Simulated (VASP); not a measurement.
CaSe: single point with LDA

Crystal: CaSe.

```
Ca Se
1.0
     0.00000    3.30000    3.30000
     3.30000    0.00000    3.30000
     3.30000    3.30000    0.00000
Ca Se
1 1
Direct
  0.00000 0.00000 0.00000
  0.81561 0.72813 0.72813
```

This cell differs from its parent crystal: all Se atoms moved -0.250 Å, as atom 2 towards its neighbour atom 1 (Ca) at 2.858 Å.

```
Program                : VASP 6.6.1
Task                   : single point
Functional             : LDA
Potentials or basis    : VASP PAW LDA potentials, release 64 (Ca_sv, Se)
Cutoff                 : 520 eV
k mesh                 : 6 × 6 × 6
Occupations            : gaussian, width 0.05 eV
Spin                   : no spin polarisation
Dipole correction      : no
Further INCAR settings : ALGO = Normal; EDIFF = 1e-06; NBANDS = 15
```

| Property | Result |
| --- | --- |
| Pressure | -2.1 GPa |
| Largest force | 0.559 eV/Å |
| Band gap on the k mesh | 2.71 eV, direct |

Forces on the atoms (eV/Å):
```
Ca  -0.323  0.323  0.323
Se   0.323 -0.323 -0.323
```

Stress tensor (GPa, compression positive):
```
-2.05  1.06  1.06
 1.06 -2.05 -1.06
 1.06 -1.06 -2.05
```

Levels at points of the mesh, in eV from the valence-band top:
```
           k point  band 5  band 6  band 7  band 8  band 9  band 10  band 11  band 12
(0.00, 0.00, 0.00)  -10.49   -0.34   -0.34    0.00    2.71     5.06     5.06     6.42
(0.50, 0.00, 0.00)  -10.28   -1.31   -0.34   -0.34    5.16     5.24     5.24     5.36
(0.00, 0.50, 0.00)  -10.22   -1.41   -0.10   -0.08    4.54     4.85     5.29     5.45
(0.50, 0.50, 0.00)  -10.15   -1.40   -0.24   -0.13    3.23     4.66     5.71     5.75
```

Run time: 30 s on 1 thread of Intel Xeon 6975P-C (shared host), peak memory 0.19 GiB.

Caveat: the cell differs from its parent crystal (all Se atoms moved -0.250 Å, as atom 2 towards its neighbour atom 1 (Ca) at 2.858 Å).
